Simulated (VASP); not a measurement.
# SmNbS3 (P4/mmm) in VASP: notebook

The runs below take SmNbS3 through single point, relaxation of cell and atoms, with PBE.

Everything below comes from runs of VASP 6.6.1. Logs are shortened: lines on timing, memory, paths and dates and some standing lists are left out, and cuts for length are marked.

### 1 The cell of the first run

Symmetry: P4/mmm, No. 123, tetragonal system. The conventional cell has a = 3.790 Å, b = 3.790 Å, c = 7.638 Å, α = 90.00°, β = 90.00°, γ = 90.00°. Within 3.5 Å of Sm (site symmetry 4/mmm) lie 4 Nb at 2.68 Å and 8 S at 3.28 Å. Nb (site symmetry 4/mmm) has 2 S at 1.90 Å within 2.5 Å. S (site symmetry 4mm) has 1 Nb at 1.90 Å within 2.5 Å. Within 4.3 Å of S (site symmetry 4/mmm) lie 12 S at 3.30 to 3.79 Å and 2 Sm at 3.82 Å.

The cell was built from a structure type or drawn by symmetry, and may not be a known phase.

### 2 Single point, PBE

File INCAR:

```
SYSTEM = SmNbS3
ALGO     = Normal         ! electronic algorithm
EDIFF    = 1E-6           ! SCF threshold, eV
ENCUT    = 500            ! plane-wave cutoff, eV
GGA      = PE             ! functional
GGA_COMPAT= .False.      
ISIF     = 2              ! what is computed and relaxed
ISMEAR   = 0              ! smearing method
LASPH    = .True.         ! aspherical terms in the spheres
LCHARG   = .False.        ! write CHGCAR
LMAXMIX  = 6              ! l up to which the mixer works
LREAL    = .False.        ! projectors in reciprocal space
LWAVE    = .False.        ! write WAVECAR
NBANDS   = 29             ! bands
NELM     = 200            ! most SCF steps
PREC     = Accurate       ! precision mode
SIGMA    = 0.1            ! smearing width, eV
```

File KPOINTS:

```
k-points
0
Gamma
  4 4 2
  0 0 0
```

File POSCAR:

```
SmNbS3
1.0
    3.7895070600      0.0000000000      0.0000000000
    0.0000000000      3.7895070600      0.0000000000
    0.0000000000      0.0000000000      7.6378534500
Sm Nb S
1 1 3
Direct
    0.5000000000      0.5000000000      0.5000000000
    0.0000000000      0.0000000000      0.5000000000
    0.0000000000      0.0000000000      0.7484778100
    0.0000000000      0.0000000000      0.2515221900
    0.5000000000      0.5000000000      0.0000000000
```

Potentials or basis: VASP PAW PBE potentials, release 64 (Sm_3, Nb_sv, S), 4f in core.

Launch:

```
$ cat potpaw_PBE.64/Sm_3/POTCAR potpaw_PBE.64/Nb_sv/POTCAR potpaw_PBE.64/S/POTCAR > POTCAR
$ mpirun -np 1 vasp_std > vasp.out
```

OUTCAR:

```text
SYSTEM = SmNbS3
   EDIFF = 1E-6
   ENCUT = 500
   GGA = PE
   ISIF = 2
   ISMEAR = 0
   LASPH = .True.
   LREAL = .False.
   NELM = 200
   PREC = Accurate

 ion  position               nearest neighbor table
   1  0.500  0.500  0.500-   2 2.68   2 2.68   2 2.68   2 2.68   3 3.28   4 3.28   4 3.28   3 3.28
                             4 3.28   3 3.28   3 3.28   4 3.28
   2  0.000  0.000  0.500-   3 1.90   4 1.90   1 2.68   1 2.68   1 2.68   1 2.68
   3  0.000  0.000  0.748-   2 1.90   1 3.28   1 3.28   1 3.28   1 3.28
   4  0.000  0.000  0.252-   2 1.90   1 3.28   1 3.28   1 3.28   1 3.28
   5  0.500  0.500  0.000-

  LATTYP: Found a simple tetragonal cell.
 ALAT       =     3.7895070600
 C/A-ratio  =     2.0155269087

  Lattice vectors:

 A1 = (   3.7895070600,   0.0000000000,   0.0000000000)
 A2 = (   0.0000000000,   3.7895070600,   0.0000000000)
 A3 = (   0.0000000000,   0.0000000000,   7.6378534500)

Analysis of symmetry for initial positions (statically):
=====================================================================
 Subroutine PRICEL returns:
 Original cell was already a primitive cell.

 Routine SETGRP: Setting up the symmetry group for a
 simple tetragonal supercell.

 Subroutine GETGRP returns: Found 16 space group operations
 (whereof 16 operations were pure point group operations)
 out of a pool of 16 trial point group operations.

The static configuration has the point symmetry D_4h.

Analysis of symmetry for dynamics (positions and initial velocities):
=====================================================================
 Subroutine PRICEL returns:
 Original cell was already a primitive cell.

 Routine SETGRP: Setting up the symmetry group for a
 simple tetragonal supercell.

 Subroutine GETGRP returns: Found 16 space group operations
 (whereof 16 operations were pure point group operations)
 out of a pool of 16 trial point group operations.

The dynamic configuration has the point symmetry D_4h.

 Subroutine INISYM returns: Found 16 space group operations
 (whereof 16 operations are pure point group operations),
 and found     1 'primitive' translations

----------------------------------------------------------------------------------------

                                     Primitive cell

  volume of cell :     109.6824

[... 80 lines left out ...]
   NELM   =    200;   NELMIN=  2; NELMDL= -5     # of ELM steps
   EDIFF  = 0.1E-05   stopping-criterion for ELM
   LREAL  =      F    real-space projection
   EDIFFG = 0.1E-04   stopping-criterion for IOM
   NSW    =      0    number of steps for IOM
   IBRION =     -1    ionic relax: 0-MD 1-quasi-New 2-CG
   NFREE  =      0    steps in history (QN), initial steepest desc. (CG)
   ISIF   =      2    stress and relaxation
   ISYM   =      2    0-nonsym 1-usesym 2-fastsym
   POTIM  = 0.5000    time-step for ionic-motion
   TEBEG  =    0.0;   TEEND  =   0.0 temperature during run
   PSTRESS=    0.0 pullay stress
   NELECT =      42.0000    total number of electrons
   NUPDOWN=      -1.0000    fix difference up-down
   EMIN   =  10.00;   EMAX   =-10.00  energy-range for DOS
   EFERMI =   0.00;   METHOD = LEGACY
   ISMEAR =     0;   SIGMA  =   0.10  broadening in eV -4-tet -1-fermi 0-gaus
   EFERMI_NEDOS =   21; number of points for ismear=-14 and -15
   IALGO  =     38    algorithm
   IMIX   =      4    mixing-type and parameters
     AMIX     =   0.40;   BMIX     =  1.00
     AMIX_MAG =   1.60;   BMIX_MAG =  1.00
  volume/ion in A,a.u.               =      21.94       148.03
  Fermi-wavevector in a.u.,A,eV,Ry     =   1.188810  2.246525 19.228685  1.413269
  Thomas-Fermi vector in A             =   2.324931
   LORBIT       =      0    0 simple, 1 ext, 2 COOP (PROOUT), +10 PAW based schemes
   GGA     = PE    functional components
   LHFCALC =     F    Hartree Fock is set to
   AEXX    =    0.0000 exact exchange contribution
   IVDW    =     0    specifies the selected vdW correction
   LEPSILON=     F    determine dielectric tensor
   LRPA    =     F    only Hartree local field effects (RPA)
 non-spin polarized calculation
 Gauss-broadening in eV      SIGMA  =   0.10
  energy-cutoff  :      500.00
  volume of cell :      109.68
 maximum number of plane-waves:      2832
 NGX is ok and might be reduce to    28
   NGX = 13   NGY = 13   NGZ = 27

 number of electron      41.9999987 magnetization

 Free energy of the ion-electron system (eV)
  ---------------------------------------------------
  ext. energy  EPLUGINS =         0.00000000
  ---------------------------------------------------
  free energy    TOTEN  =       -20.02590339 eV

  energy without entropy =      -19.97893304  energy(sigma->0) =      -20.00241821

 E-fermi :   4.7590     XC(G=0): -10.0195

 val. band max:        4.7277361206   @ k =   0.5000   0.2500   0.5000
 cond. band min:       4.7936482158   @ k =   0.2500   0.0000   0.5000
 fundamental gap:      0.0659120952
 Fermi energy:         4.7589842552

 k-point     1 :       0.0000    0.0000    0.0000
  band No.  band energies     occupation
      1     -49.3837      2.00000
      2     -35.9014      2.00000
      3     -27.0890      2.00000
      4     -25.5738      2.00000
      5     -25.5738      2.00000
      6     -15.4624      2.00000
[... 373 lines left out ...]
     28       9.9702      0.00000
     29      10.0678      0.00000

------------------------ aborting loop because EDIFF is reached ----------------------------------------

  FORCE on cell =-STRESS in cart. coord.  units (eV):
  Direction    XX          YY          ZZ          XY          YZ          ZX
  --------------------------------------------------------------------------------------
  -------------------------------------------------------------------------------------
  Total       10.2210069     10.2210069     47.4906553      0.0000000      0.0000000      0.0000000
  in kB      149.3026446    149.3026446    693.7164330      0.0000000      0.0000000      0.0000000
  external PRESSURE =     330.7739074 kB  Pullay stress =       0.0000000 kB

 VOLUME and BASIS-vectors are now :
 -----------------------------------------------------------------------------
  energy-cutoff  :      500.00
  volume of cell :      109.68
      direct lattice vectors                 reciprocal lattice vectors
     3.789507060  0.000000000  0.000000000     0.263886565  0.000000000  0.000000000
     0.000000000  3.789507060  0.000000000     0.000000000  0.263886565  0.000000000
     0.000000000  0.000000000  7.637853450     0.000000000  0.000000000  0.130926838

 POSITION                                       TOTAL-FORCE (eV/Angst)
 -----------------------------------------------------------------------------------
      1.89475      1.89475      3.81893        -0.000000      0.000000     -0.000000
      0.00000      0.00000      3.81893        -0.000000      0.000000     -0.000000
      0.00000      0.00000      5.71676         0.000000      0.000000     13.026052
      0.00000      0.00000      1.92109        -0.000000     -0.000000    -13.026052
      1.89475      1.89475      0.00000        -0.000000      0.000000     -0.000000
 -----------------------------------------------------------------------------------
    total drift:                               -0.000000      0.000000      0.000000

  FREE ENERGIE OF THE ION-ELECTRON SYSTEM (eV)
  ---------------------------------------------------
  free  energy   TOTEN  =       -20.0259033862 eV

  energy  without entropy=      -19.9789330368  energy(sigma->0) =      -20.00241821
```

stdout:

```text
POSCAR found type information on POSCAR SmNbS
 POSCAR found :  3 types and       5 ions
 scaLAPACK will be used
 LDA part: xc-table for (Slater+PW92), standard interpolation
 POSCAR, INCAR and KPOINTS ok, starting setup
 FFT: planning ... GRIDC
 FFT: planning ... GRID_SOFT
 FFT: planning ... GRID
 WAVECAR not read
 entering main loop
```

It took 25 s on 1 thread of Intel Xeon 6975P-C (Granite Rapids), shared host; peak memory 0.21 GiB.

Results:

```yaml
Free_energy: -20.0259 eV
Pressure: 33.1 GPa
Largest_force: 13.026 eV/Å
Band_gap_on_the_k_mesh: zero (bands 21 and 22 overlap by 0.99 eV)
```

Forces in eV/Å, atoms in the order of the input:
```
Sm    0.000   0.000   0.000
Nb    0.000   0.000   0.000
S     0.000   0.000  13.026
S     0.000   0.000 -13.026
S     0.000   0.000   0.000
```

Caveat: the k points lie up to 0.41 Å⁻¹ apart, too coarse for converged energies and pressures of a metal; spin-orbit coupling is left out, which moves the levels of the heavy elements; the 4f electrons are frozen in the core, so they carry no moment and show no levels; the run has no spin polarisation; forces of over 1 eV/Å act on the atoms, so gaps and moduli don't describe the material at rest.

### 3 Single point, PBE, collinear spin

File INCAR:

```
SYSTEM = SmNbS3
ALGO = Normal ; EDIFF = 1E-6
ENCUT = 500 ; GGA = PE
GGA_COMPAT = .False. ; ISIF = 2
ISMEAR = 0 ; ISPIN = 2
LASPH = .True. ; LCHARG = .False.
LMAXMIX = 6 ; LORBIT = 11
LREAL = .False. ; LWAVE = .False.
MAGMOM = 0.04 0.07 0.15 0.15 1.28 ; NBANDS = 33
NELM = 200 ; PREC = Accurate
SIGMA = 0.1
```

KPOINTS is that of step 2.

POSCAR is that of step 2.

Potentials or basis: VASP PAW PBE potentials, release 64 (Sm_3, Nb_sv, S), 4f in core.

Launch:

```
$ cat potpaw_PBE.64/Sm_3/POTCAR potpaw_PBE.64/Nb_sv/POTCAR potpaw_PBE.64/S/POTCAR > POTCAR
$ mpirun -np 1 vasp_std > vasp.out
```

Run time: 63 s. Hardware: 1 thread of Intel Xeon 6975P-C (Granite Rapids), shared host; peak memory 0.27 GiB.

It converged, with:

```
Free energy                                           : -20.1374 eV
Pressure                                              : 34.0 GPa
Largest force                                         : 13.281 eV/Å
Net moment                                            : 2.09 μB per cell
Site moments                                          : Sm +0.06; Nb +0.12; S +0.20, +0.80 (each value once) μB
Valence electrons inside the program's atomic spheres : Sm 9.49; Nb 11.86; S 3.78, 3.53 (each value once)
```

Forces on the atoms (eV/Å):
```
Sm    0.000   0.000   0.000
Nb    0.000   0.000   0.000
S     0.000   0.000  13.281
S     0.000   0.000 -13.281
S     0.000   0.000   0.000
```

Stress tensor (GPa, compression positive):
```
16.38  0.00  0.00
 0.00 16.38  0.00
 0.00  0.00 69.21
```

Levels at points of the mesh, in eV from the Fermi level:
Spin up:
| k point | band 20 | band 21 | band 22 | band 23 | band 24 | band 25 |
| --- | --- | --- | --- | --- | --- | --- |
| (0.00, 0.00, 0.00) | -1.77 | -0.27 | -0.27 | 0.11 | 2.23 | 3.04 |
| (0.50, 0.00, 0.00) | -0.70 | -0.37 | 0.59 | 1.71 | 2.22 | 2.55 |
| (0.50, 0.50, 0.00) | -1.19 | -0.90 | 0.08 | 1.91 | 1.91 | 1.93 |
| (0.00, 0.00, 0.50) | -1.13 | -1.00 | -0.91 | -0.91 | 3.29 | 3.33 |
| (0.50, 0.00, 0.50) | -0.35 | -0.26 | 1.11 | 1.70 | 2.29 | 2.56 |
| (0.50, 0.50, 0.50) | -1.29 | -0.85 | -0.84 | 1.93 | 2.84 | 2.84 |
Spin down:
| k point | band 16 | band 17 | band 18 | band 19 | band 20 | band 21 | band 22 | band 23 | band 24 | band 25 |
| --- | --- | --- | --- | --- | --- | --- | --- | --- | --- | --- |
| (0.00, 0.00, 0.00) | -2.94 | -2.18 | -2.02 | -2.02 | -1.21 | 0.64 | 0.99 | 0.99 | 2.33 | 3.18 |
| (0.50, 0.00, 0.00) | -1.80 | -0.83 | -0.35 | -0.30 | -0.09 | 0.64 | 0.74 | 1.87 | 2.40 | 2.71 |
| (0.50, 0.50, 0.00) | -3.69 | -1.23 | -0.81 | -0.75 | -0.13 | -0.13 | 0.58 | 1.97 | 2.04 | 2.04 |
| (0.00, 0.00, 0.50) | -2.88 | -2.18 | -1.74 | -1.74 | -0.56 | -0.53 | 0.40 | 0.40 | 3.47 | 3.59 |
| (0.50, 0.00, 0.50) | -2.15 | -1.74 | -0.48 | -0.30 | 0.44 | 0.71 | 1.34 | 1.85 | 2.45 | 2.79 |
| (0.50, 0.50, 0.50) | -3.19 | -1.21 | -1.21 | -1.19 | -1.13 | -0.67 | -0.38 | 1.97 | 3.20 | 3.20 |

Caveat: the k points lie up to 0.41 Å⁻¹ apart; the magnetic or orbital state may not be the lowest; spin-orbit coupling is left out, which moves the levels of the heavy elements; the 4f electrons are frozen in the core, so they carry no moment and show no levels; forces of over 1 eV/Å act on the atoms, so gaps and moduli don't describe the material at rest. With open d or f shells a metallic result of PBE can be an artefact of self-interaction; +U or a hybrid may open a gap.

(Continued in part 2 of 2.)
